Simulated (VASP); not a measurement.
# FeO (Wuestite) (Fm-3m) in VASP: settings compared

FeO (Wuestite) is run at these levels: LDA, PBEsol; tasks: elastic constants, vibrations by perturbation theory.

Everything below comes from runs of VASP 6.6.1. Logs are shortened: lines on timing, memory, paths and dates and some standing lists are left out, and cuts for length are marked.

## Step 1: The cell of the first run

It takes space group Fm-3m (No. 225, cubic). The conventional cell has a = 4.311 Å, b = 4.311 Å, c = 4.311 Å, α = 90.00°, β = 90.00°, γ = 90.00°. Fe (site symmetry m-3m) has 6 O at 2.16 Å within 2.9 Å. Within 2.9 Å of O (site symmetry m-3m) lie 6 Fe at 2.16 Å.

## Step 2: Elastic constants, LDA, collinear spin, ferromagnetic start

Contents of INCAR:

```
SYSTEM = FeO
PREC = Accurate ; ENCUT = 600
EDIFF = 1E-8 ; ISMEAR = -1
SIGMA = 0.05 ; LREAL = .FALSE.
LASPH = .TRUE. ; NELM = 150
ALGO = Normal ; ISIF = 3
LWAVE = .FALSE. ; LCHARG = .TRUE.
ISPIN = 2 ; MAGMOM = 3 0
LORBIT = 11 ; LMAXMIX = 4
GGA = CA ; IBRION = 6
NFREE = 2 ; POTIM = 0.015
NSW = 1
```

Contents of KPOINTS:

```
Automatic mesh
0
G
  8 8 8
  0 0 0
```

Contents of POSCAR:

```
FeO
1.0
    0.0000000000      2.1554000000      2.1554000000
    2.1554000000      0.0000000000      2.1554000000
    2.1554000000      2.1554000000      0.0000000000
Fe O
1 1
Direct
    0.0000000000      0.0000000000      0.0000000000
    0.5000000000      0.5000000000      0.5000000000
```

Potentials or basis: VASP PAW LDA potentials, release 64 (Fe, O).

Run with:

```
$ cat potpaw_LDA.64/Fe/POTCAR potpaw_LDA.64/O/POTCAR > POTCAR
$ mpirun -np 1 vasp_std > vasp.out
```

OUTCAR:

```text
SYSTEM = FeO
   PREC = Accurate
   ENCUT = 600
   EDIFF = 1E-8
   ISMEAR = -1
   LREAL = .FALSE.
   LASPH = .TRUE.
   NELM = 150
   ISIF = 3
   ISPIN = 2
   LORBIT = 11
   GGA = CA
   IBRION = 6
   NFREE = 2
   POTIM = 0.015
   NSW = 1

 ion  position               nearest neighbor table
   1  0.000  0.000  0.000-   2 2.16   2 2.16   2 2.16   2 2.16   2 2.16   2 2.16
   2  0.500  0.500  0.500-   1 2.16   1 2.16   1 2.16   1 2.16   1 2.16   1 2.16

  LATTYP: Found a face centered cubic cell.
 ALAT       =     4.3108000000

  Lattice vectors:

 A1 = (   0.0000000000,   2.1554000000,   2.1554000000)
 A2 = (   2.1554000000,   0.0000000000,   2.1554000000)
 A3 = (   2.1554000000,   2.1554000000,   0.0000000000)

Analysis of symmetry for initial positions (statically):
=====================================================================
 Subroutine PRICEL returns:
 Original cell was already a primitive cell.

 Routine SETGRP: Setting up the symmetry group for a
 face centered cubic supercell.

 Subroutine GETGRP returns: Found 48 space group operations
 (whereof 48 operations were pure point group operations)
 out of a pool of 48 trial point group operations.

The static configuration has the point symmetry O_h .

Analysis of symmetry for dynamics (positions and initial velocities):
=====================================================================
 Subroutine PRICEL returns:
 Original cell was already a primitive cell.

 Routine SETGRP: Setting up the symmetry group for a
 face centered cubic supercell.

 Subroutine GETGRP returns: Found 48 space group operations
 (whereof 48 operations were pure point group operations)
 out of a pool of 48 trial point group operations.

The dynamic configuration has the point symmetry O_h .

Analysis of structural, dynamic, and magnetic symmetry:
=====================================================================
 Subroutine PRICEL returns:
 Original cell was already a primitive cell.

 Routine SETGRP: Setting up the symmetry group for a
 face centered cubic supercell.

 Subroutine GETGRP returns: Found 48 space group operations
 (whereof 48 operations were pure point group operations)
 out of a pool of 48 trial point group operations.

The overall configuration has the point symmetry O_h .

 Subroutine INISYM returns: Found 48 space group operations
 (whereof 48 operations are pure point group operations),
 and found     1 'primitive' translations

----------------------------------------------------------------------------------------

                                     Primitive cell

  volume of cell :      20.0269

  direct lattice vectors                    reciprocal lattice vectors
     0.000000000  2.155400000  2.155400000    -0.231975503  0.231975503  0.231975503
     2.155400000  0.000000000  2.155400000     0.231975503 -0.231975503  0.231975503
     2.155400000  2.155400000  0.000000000     0.231975503  0.231975503 -0.231975503

  length of vectors
     3.048195912  3.048195912  3.048195912     0.401793358  0.401793358  0.401793358

  position of ions in fractional coordinates (direct lattice)
     0.000000000  0.000000000  0.000000000
     0.500000000  0.500000000  0.500000000

  ion indices of the primitive-cell ions
   primitive index   ion index
                 1           1
                 2           2

----------------------------------------------------------------------------------------

 KPOINTS: Automatic mesh

Automatic generation of k-mesh.
 Grid dimensions read from file:
 generate k-points for:    8    8    8

 Generating k-lattice:
[... 210 lines left out ...]
  FREE ENERGIE OF THE ION-ELECTRON SYSTEM (eV)
  ---------------------------------------------------
  free  energy   TOTEN  =       -16.4359167740 eV

  energy  without entropy=      -16.4200722328  energy(sigma->0) =      -16.42799450

[... ionic steps 4 to 14 ...]

--------------------------------------- Ionic step       15  -------------------------------------------

 number of electron      13.9999998 magnetization       3.9863631

------------------------ aborting loop because EDIFF is reached ----------------------------------------
[... 67 lines left out ...]
--------------------------------------- Ionic step       17  -------------------------------------------

 number of electron      14.0000000 magnetization       3.9863758

 Free energy of the ion-electron system (eV)
  ---------------------------------------------------
  ext. energy  EPLUGINS =         0.00000000
  ---------------------------------------------------
  free energy    TOTEN  =       -16.40890237 eV

  energy without entropy =      -16.39363115  energy(sigma->0) =      -16.40126676

 E-fermi :   5.8248     XC(G=0): -12.6222

 val. band max:        5.8058901976   @ k =   0.0000  -0.3750   0.2500
 cond. band min:       5.8376574828   @ k =   0.1250  -0.2500   0.3750
 fundamental gap:      0.0317672853
 Fermi energy:         5.8248081019

 spin component 1

 k-point     1 :       0.0000    0.0000    0.0000
  band No.  band energies     occupation
      1     -14.5522      1.00000
      2       2.0552      1.00000
      3       2.0552      1.00000
      4       2.0577      1.00000
      5       2.2080      1.00000
      6       2.2338      1.00000
      7       2.2338      1.00000
      8       2.4780      1.00000
      9       2.5016      1.00000
     10       6.0591      0.00914
     11      21.2202      0.00000
     12      22.8242      0.00000
     13      22.8242      0.00000
[... 356 lines left out ...]
      2      -2.1623      1.00000
      3      -0.7699      1.00000
      4      -0.4835      1.00000
      5       2.8679      1.00000
      6       3.0374      1.00000
      7       3.4682      1.00000
      8       4.4590      1.00000
      9       5.1705      1.00000
     10      12.1123      0.00000
     11      13.8562      0.00000
     12      15.9816      0.00000
     13      18.8459      0.00000

 [... further k-points ...]

 spin component 2

 k-point     1 :       0.0000    0.0000    0.0000
  band No.  band energies     occupation
      1     -13.9806      1.00000
      2       2.6855      1.00000
      3       2.6873      1.00000
      4       2.6873      1.00000
      5       5.0762      1.00000
      6       5.0783      1.00000
      7       5.0783      1.00000
      8       5.7959      0.64073
      9       5.7998      0.62263
     10       6.8261      0.00000
     11      21.4439      0.00000
     12      23.8650      0.00000
     13      23.8650      0.00000
[... 397 lines left out ...]
  FREE ENERGIE OF THE ION-ELECTRON SYSTEM (eV)
  ---------------------------------------------------
  free  energy   TOTEN  =       -16.4089023680 eV

  energy  without entropy=      -16.3936311524  energy(sigma->0) =      -16.40126676

 INTERNAL STRAIN TENSORS FROM STRAINED CELLS
 ============================================

 INTERNAL STRAIN TENSOR FOR ION    1 for displacements in x,y,z  (eV/Angst):
          X           Y           Z          XY          YZ          ZX
  --------------------------------------------------------------------------------
  x     0.00000     0.00000     0.00000     0.00000     0.00000     0.00000
  y    -0.00000     0.00000     0.00000     0.00000     0.00000    -0.00000
  z    -0.00000    -0.00000     0.00000    -0.00000     0.00000    -0.00000

 INTERNAL STRAIN TENSORS FROM DISPLACED ATOMS
 ============================================

 INTERNAL STRAIN TENSOR FOR ION    1 for displacements in x,y,z  (eV/Angst):
          X           Y           Z          XY          YZ          ZX
  --------------------------------------------------------------------------------
  x     0.00000     0.00000     0.00000     0.00000     0.00000     0.00000
  y     0.00000     0.00000     0.00000     0.00000     0.00000     0.00000
  z     0.00000     0.00000     0.00000     0.00000     0.00000     0.00000

 INTERNAL STRAIN TENSOR FOR ION    2 for displacements in x,y,z  (eV/Angst):
          X           Y           Z          XY          YZ          ZX
  --------------------------------------------------------------------------------
  x     0.00000     0.00000     0.00000     0.00000     0.00000     0.00000
  y     0.00000     0.00000     0.00000     0.00000     0.00000     0.00000
  z     0.00000     0.00000     0.00000     0.00000     0.00000     0.00000

 Eigenvectors and eigenvalues of the dynamical matrix
 ----------------------------------------------------

   1 f  =    5.673758 THz    35.649272 2PiTHz  189.256191 cm-1    23.464767 meV
             X         Y         Z           dx          dy          dz
      0.000000  0.000000  0.000000     0.473371    0.000000    0.000000
      2.155400  2.155400  2.155400    -0.880863   -0.000000    0.000000
[... 21 lines left out ...]
   6 f/i=    0.009430 THz     0.059248 2PiTHz    0.314539 cm-1     0.038998 meV
             X         Y         Z           dx          dy          dz
      0.000000  0.000000  0.000000    -0.086214    0.471486   -0.739045
      2.155400  2.155400  2.155400    -0.046331    0.253374   -0.397159

--------------------------------------------------------------------------------------------------------

 ELASTIC MODULI CONTR FROM IONIC RELAXATION (kBar)
 Direction    XX          YY          ZZ          XY          YZ          ZX
 --------------------------------------------------------------------------------
 XX           0.0000      0.0000      0.0000      0.0000      0.0000      0.0000
 YY           0.0000      0.0000      0.0000      0.0000      0.0000      0.0000
 ZZ           0.0000      0.0000      0.0000      0.0000      0.0000      0.0000
 XY           0.0000      0.0000      0.0000      0.0000      0.0000      0.0000
 YZ           0.0000      0.0000      0.0000      0.0000      0.0000      0.0000
 ZX           0.0000      0.0000      0.0000      0.0000      0.0000      0.0000
 --------------------------------------------------------------------------------

 TOTAL ELASTIC MODULI (kBar)
 Direction    XX          YY          ZZ          XY          YZ          ZX
 --------------------------------------------------------------------------------
 XX        1848.7479   1476.3405   1476.3405      0.0000      0.0000     -0.0000
 YY        1476.3405   1848.7479   1476.3405      0.0000      0.0000     -0.0000
 ZZ        1476.3405   1476.3405   1848.7479      0.0000      0.0000     -0.0000
 XY           0.0000      0.0000      0.0000    338.3960     -0.0000      0.0000
 YZ           0.0000      0.0000      0.0000     -0.0000    338.3960     -0.0000
 ZX          -0.0000     -0.0000     -0.0000      0.0000     -0.0000    338.3960
 --------------------------------------------------------------------------------

 total charge

# of ion       s       p       d       tot
------------------------------------------
    1        0.293   0.364   6.109   6.766
    2        1.541   3.410   0.000   4.951
--------------------------------------------------
tot          1.834   3.774   6.109  11.717

 magnetization (x)

# of ion       s       p       d       tot
------------------------------------------
    1        0.024   0.021   3.520   3.565
    2        0.030   0.285   0.000   0.315
--------------------------------------------------
tot          0.055   0.306   3.520   3.880
```

Wall time 3.4 min (1 thread of Intel Xeon 6975P-C (Granite Rapids), shared host); peak memory 0.27 GiB.

Results:

| Property | Result |
| --- | --- |
| Net moment | 3.99 μB per cell |
| Site moments | Fe +3.56; O +0.32 μB |
| Valence electrons inside the program's atomic spheres | Fe 6.77; O 4.95 |
| Elastic constants C11, C12, C44 | 169, 132, 34 GPa |
| Voigt bulk modulus | 144 GPa |
| Highest phonon frequency at Γ, LO-TO splitting left out | 189 cm⁻¹ |

Phonon frequencies in cm⁻¹ (negative: imaginary):
```
              q point        frequencies
(0.000, 0.000, 0.000)  0 0 0 189 189 189
```

Elastic tensor in Voigt notation (GPa, in the Cartesian axes of the cell as first typed):
```
169 132 132   0   0   0
132 169 132   0   0   0
132 132 169   0   0   0
  0   0   0  34   0   0
  0   0   0   0  34   0
  0   0   0   0   0  34
```

Clamped-ion elastic tensor (GPa):
```
169 132 132   0   0   0
132 169 132   0   0   0
132 132 169   0   0   0
  0   0   0  34   0   0
  0   0   0   0  34   0
  0   0   0   0   0  34
```

On the elastic constants: the cell is under a tension of 15.6 GPa (a pressure of −15.6 GPa), the mean of the first three numbers on OUTCAR's first "in kB" line. By the convention of its IBRION = 6 tables, VASP leaves the pressure out of the nine constants of the upper-left block (C11, C12, …, C33). The slopes of stress against strain, which give the moduli and decide stability, include it. So 15.6 GPa was taken from those nine, and the others, such as C44, are unchanged. That makes C11 169 GPa in place of 185, and the Voigt bulk modulus 144 GPa in place of 160. The table in the OUTCAR excerpt is as VASP printed it.

Caveat: the cell is under stress, which shifts elastic constants; a cell with one magnetic atom can't hold antiferromagnetic order, which such compounds often take.

(Part 1 of 2 ends here.)
